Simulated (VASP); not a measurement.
# AgO2 (Pnnm) in VASP: notebook, part 2 of 3

VASP 6.6.1. The steps go on from the part before.

## 3. Single point, PBE (12.78 Å³/atom)

This run uses another cell than the first one, of 12.78 Å³/atom.

File INCAR:

```
  PREC = Accurate
  ENCUT = 520
  EDIFF = 1E-7
  ISMEAR = 0
  SIGMA = 0.1
  LREAL = False
  LASPH = True
  NELM = 100
  ALGO = Normal
  ISIF = 2
  LWAVE = False
  LCHARG = False
  GGA = PE
  NBANDS = 32
```

File KPOINTS:

```
regular mesh
0
Gamma
  8 6 10
```

File POSCAR:

```
AgO2
1.0
    4.1716754493      0.0000000000      0.0000000000
    0.0000000000      5.2315707693      0.0000000000
    0.0000000000      0.0000000000      3.5143198381
Ag O
2 4
Direct
    0.0000000000      0.0000000000      0.0000000000
    0.5000000000      0.5000000000      0.5000000000
    0.8662074660      0.5794293919      0.0000000000
    0.1337925340      0.4205706081      0.0000000000
    0.3662074660      0.9205706081      0.5000000000
    0.6337925340      0.0794293919      0.5000000000
```

Potentials or basis: VASP PAW PBE potentials, release 64 (Ag, O).

The run is started by

```
cat potpaw_PBE.64/Ag/POTCAR potpaw_PBE.64/O/POTCAR > POTCAR
mpirun -np 1 vasp_std > vasp.out
```

OUTCAR:

```text
PREC = Accurate
   ENCUT = 520
   EDIFF = 1E-7
   ISMEAR = 0
   LREAL = False
   LASPH = True
   NELM = 100
   ISIF = 2
   GGA = PE

 ion  position               nearest neighbor table
   1  0.000  0.000  0.000-   3 2.27   4 2.27   5 2.37   6 2.37   5 2.37   6 2.37
   2  0.500  0.500  0.500-   5 2.27   6 2.27   3 2.37   4 2.37   3 2.37   4 2.37
   3  0.866  0.579  0.000-   4 1.39   1 2.27   2 2.37   2 2.37
   4  0.134  0.421  0.000-   3 1.39   1 2.27   2 2.37   2 2.37
   5  0.366  0.921  0.500-   6 1.39   2 2.27   1 2.37   1 2.37
   6  0.634  0.079  0.500-   5 1.39   2 2.27   1 2.37   1 2.37

  LATTYP: Found a simple orthorhombic cell.
 ALAT       =     3.5143198381
 B/A-ratio  =     1.1870505934
 C/A-ratio  =     1.4886438942

  Lattice vectors:

 A1 = (   0.0000000000,   0.0000000000,   3.5143198381)
 A2 = (   4.1716754493,   0.0000000000,   0.0000000000)
 A3 = (   0.0000000000,   5.2315707693,   0.0000000000)

Analysis of symmetry for initial positions (statically):
=====================================================================
 Subroutine PRICEL returns:
 Original cell was already a primitive cell.

 Routine SETGRP: Setting up the symmetry group for a
 simple orthorhombic supercell.

 Subroutine GETGRP returns: Found  8 space group operations
 (whereof  4 operations were pure point group operations)
 out of a pool of  8 trial point group operations.

The static configuration has the point symmetry C_2h.
 The point group associated with its full space group is D_2h.

Analysis of symmetry for dynamics (positions and initial velocities):
=====================================================================
 Subroutine PRICEL returns:
 Original cell was already a primitive cell.

 Routine SETGRP: Setting up the symmetry group for a
 simple orthorhombic supercell.

 Subroutine GETGRP returns: Found  8 space group operations
 (whereof  4 operations were pure point group operations)
 out of a pool of  8 trial point group operations.

[... 126 lines left out ...]
   IALGO  =     38    algorithm
   IMIX   =      4    mixing-type and parameters
     AMIX     =   0.40;   BMIX     =  1.00
     AMIX_MAG =   1.60;   BMIX_MAG =  1.00
  volume/ion in A,a.u.               =      12.78        86.26
  Fermi-wavevector in a.u.,A,eV,Ry     =   1.380595  2.608945 25.933265  1.906041
  Thomas-Fermi vector in A             =   2.505457
   LORBIT       =      0    0 simple, 1 ext, 2 COOP (PROOUT), +10 PAW based schemes
   GGA     = PE    functional components
   LHFCALC =     F    Hartree Fock is set to
   AEXX    =    0.0000 exact exchange contribution
   IVDW    =     0    specifies the selected vdW correction
   LEPSILON=     F    determine dielectric tensor
   LRPA    =     F    only Hartree local field effects (RPA)
 non-spin polarized calculation
 Gauss-broadening in eV      SIGMA  =   0.10
  energy-cutoff  :      520.00
  volume of cell :       76.70
 maximum number of plane-waves:      2098
 NGX is ok and might be reduce to    32
   NGX = 15   NGY = 19   NGZ = 13

 number of electron      46.0000006 magnetization

 Free energy of the ion-electron system (eV)
  ---------------------------------------------------
  ext. energy  EPLUGINS =         0.00000000
  ---------------------------------------------------
  free energy    TOTEN  =       -25.10434733 eV

  energy without entropy =      -25.08671156  energy(sigma->0) =      -25.09552944

 E-fermi :   4.3804     XC(G=0): -10.6637

 val. band max:        4.3786812749   @ k =   0.0000   0.3333   0.1000
 cond. band min:       4.3869023544   @ k =   0.1250   0.0000   0.2000
 fundamental gap:      0.0082210795
 Fermi energy:         4.3804126040

 k-point     1 :       0.0000    0.0000    0.0000
  band No.  band energies     occupation
      1     -18.9695      2.00000
      2     -18.7553      2.00000
      3     -11.0383      2.00000
      4     -10.9645      2.00000
      5      -3.6763      2.00000
      6      -3.5606      2.00000
[... 829 lines left out ...]
     31      13.5491      0.00000
     32      14.3418      0.00000

 [... further k-points ...]
[... 5 lines left out ...]
  --------------------------------------------------------------------------------------
  -------------------------------------------------------------------------------------
  Total        1.5183253      1.3604910      1.0427907      0.0000000      0.0000000      0.0000000
  in kB       31.7169574     28.4198881     21.7833071      0.0000000      0.0000000      0.0000000
  external PRESSURE =      27.3067175 kB  Pullay stress =       0.0000000 kB

 VOLUME and BASIS-vectors are now :
 -----------------------------------------------------------------------------
  energy-cutoff  :      520.00
  volume of cell :       76.70
      direct lattice vectors                 reciprocal lattice vectors
     4.171675449  0.000000000  0.000000000     0.239711841  0.000000000  0.000000000
     0.000000000  5.231570769  0.000000000     0.000000000  0.191147180  0.000000000
     0.000000000  0.000000000  3.514319838     0.000000000  0.000000000  0.284550083

 POSITION                                       TOTAL-FORCE (eV/Angst)
 -----------------------------------------------------------------------------------
      0.00000      0.00000      0.00000         0.000000      0.000000      0.000000
      2.08584      2.61579      1.75716         0.000000      0.000000      0.000000
      3.61354      3.03133      0.00000        -0.239446      0.170935      0.000000
      0.55814      2.20024      0.00000         0.239446     -0.170935      0.000000
      1.52770      4.81603      1.75716        -0.239446     -0.170935      0.000000
      2.64398      0.41554      1.75716         0.239446      0.170935      0.000000
 -----------------------------------------------------------------------------------
    total drift:                                0.000000     -0.000000     -0.000000

  FREE ENERGIE OF THE ION-ELECTRON SYSTEM (eV)
  ---------------------------------------------------
  free  energy   TOTEN  =       -25.1043473326 eV

  energy  without entropy=      -25.0867115556  energy(sigma->0) =      -25.09552944
```

It took 4.1 min on 1 thread of Oxide Virtual Turin-like, shared host; peak memory 0.32 GiB.

Results:

* Free energy: -25.1043 eV
* Pressure: 2.7 GPa
* Largest force: 0.294 eV/Å
* Band gap on the k mesh: zero (bands 23 and 24 overlap by 2.29 eV)

Forces in eV/Å, atoms in the order of the input:
```
Ag   0.000  0.000  0.000
Ag   0.000  0.000  0.000
O   -0.239  0.171  0.000
O    0.239 -0.171  0.000
O   -0.239 -0.171  0.000
O    0.239  0.171  0.000
```

Levels at points of the mesh, in eV from the Fermi level:
| k point | band 21 | band 22 | band 23 | band 24 | band 25 | band 26 |
| --- | --- | --- | --- | --- | --- | --- |
| (0.00, 0.00, 0.00) | -1.45 | 0.60 | 0.60 | 0.98 | 2.26 | 4.22 |
| (0.50, 0.00, 0.00) | -0.96 | -0.96 | -0.29 | -0.29 | 2.77 | 2.77 |
| (0.00, 0.50, 0.00) | -0.84 | -0.84 | 0.44 | 0.44 | 2.92 | 2.92 |
| (0.50, 0.50, 0.00) | -1.42 | -1.42 | -1.24 | -1.24 | 3.65 | 3.65 |
| (0.00, 0.00, 0.50) | -1.29 | -1.29 | -0.40 | -0.40 | 4.94 | 4.94 |
| (0.50, 0.00, 0.50) | -1.40 | -1.40 | 0.81 | 0.81 | 4.04 | 4.04 |
| (0.00, 0.50, 0.50) | -1.61 | -1.61 | -1.47 | -1.47 | 4.80 | 4.80 |
| (0.50, 0.50, 0.50) | -0.60 | -0.60 | -0.33 | -0.33 | 3.90 | 3.90 |

## 4. Single point, PBE

This run uses another cell than the first one, of 13.18 Å³/atom.

File INCAR:

```
SYSTEM = AgO2
PREC = Accurate
ENCUT = 520
EDIFF = 1E-6
ISMEAR = 0
SIGMA = 0.1
LREAL = .FALSE.
LASPH = .TRUE.
NELM = 60
ALGO = Normal
ISIF = 2
LWAVE = .FALSE.
LCHARG = .TRUE.
GGA = PE
LELF = .TRUE.
LVHAR = .TRUE.
NBANDS = 32
```

File KPOINTS:

```
Automatic mesh
0
G
  8 6 10
  0 0 0
```

File POSCAR:

```
AgO2
1.0
    4.2004625989      0.0000000000      0.0000000000
    0.0000000000      5.2699669968      0.0000000000
    0.0000000000      0.0000000000      3.5719646347
Ag O
2 4
Direct
    0.0000000000      0.0000000000      0.0000000000
    0.5000000000      0.5000000000      0.5000000000
    0.8669786946      0.5786026531      0.0000000000
    0.1330213054      0.4213973469      0.0000000000
    0.3669786946      0.9213973469      0.5000000000
    0.6330213054      0.0786026531      0.5000000000
```

The run is started by

```
cat potpaw_PBE.64/Ag/POTCAR potpaw_PBE.64/O/POTCAR > POTCAR
mpirun -np 1 vasp_std > vasp.out
```

Run time: 3.5 min. Hardware: 1 thread of Oxide Virtual Turin-like, shared host; peak memory 0.32 GiB.

The run converged. Its results:

```
Free energy            : -25.1207 eV
Pressure               : 0.3 GPa
Largest force          : 0.296 eV/Å
Band gap on the k mesh : zero (bands 23 and 24 overlap by 2.26 eV)
```

Forces in eV/Å, atoms in the order of the input:
```
Ag   0.000  0.000  0.000
Ag   0.000  0.000  0.000
O   -0.239  0.175  0.000
O    0.239 -0.175  0.000
O   -0.239 -0.175  0.000
O    0.239  0.175  0.000
```

Stress tensor (GPa, compression positive):
```
 0.78  0.00  0.00
 0.00  0.32  0.00
 0.00  0.00 -0.33
```

Levels at points of the mesh, in eV from the Fermi level:
```csv
k point,band 19,band 20,band 21,band 22,band 23,band 24,band 25,band 26,band 27,band 28
"(0.00, 0.00, 0.00)",-2.92,-2.57,-1.44,0.57,0.58,0.94,2.17,4.30,4.80,6.41
"(0.50, 0.00, 0.00)",-1.83,-1.83,-0.88,-0.88,-0.28,-0.28,2.76,2.76,6.65,6.65
"(0.00, 0.50, 0.00)",-2.53,-2.53,-0.82,-0.82,0.43,0.43,2.88,2.88,5.96,5.96
"(0.50, 0.50, 0.00)",-1.76,-1.76,-1.30,-1.30,-1.14,-1.14,3.59,3.59,5.17,5.17
"(0.00, 0.00, 0.50)",-2.18,-2.18,-1.19,-1.19,-0.39,-0.39,5.01,5.01,5.03,5.03
"(0.50, 0.00, 0.50)",-2.58,-2.58,-1.41,-1.41,0.78,0.78,4.10,4.10,6.28,6.28
"(0.00, 0.50, 0.50)",-1.86,-1.86,-1.51,-1.51,-1.48,-1.48,4.75,4.75,6.55,6.55
"(0.50, 0.50, 0.50)",-2.70,-2.70,-0.60,-0.60,-0.34,-0.34,3.94,3.94,6.84,6.84
```

[end of part 2 of 3]
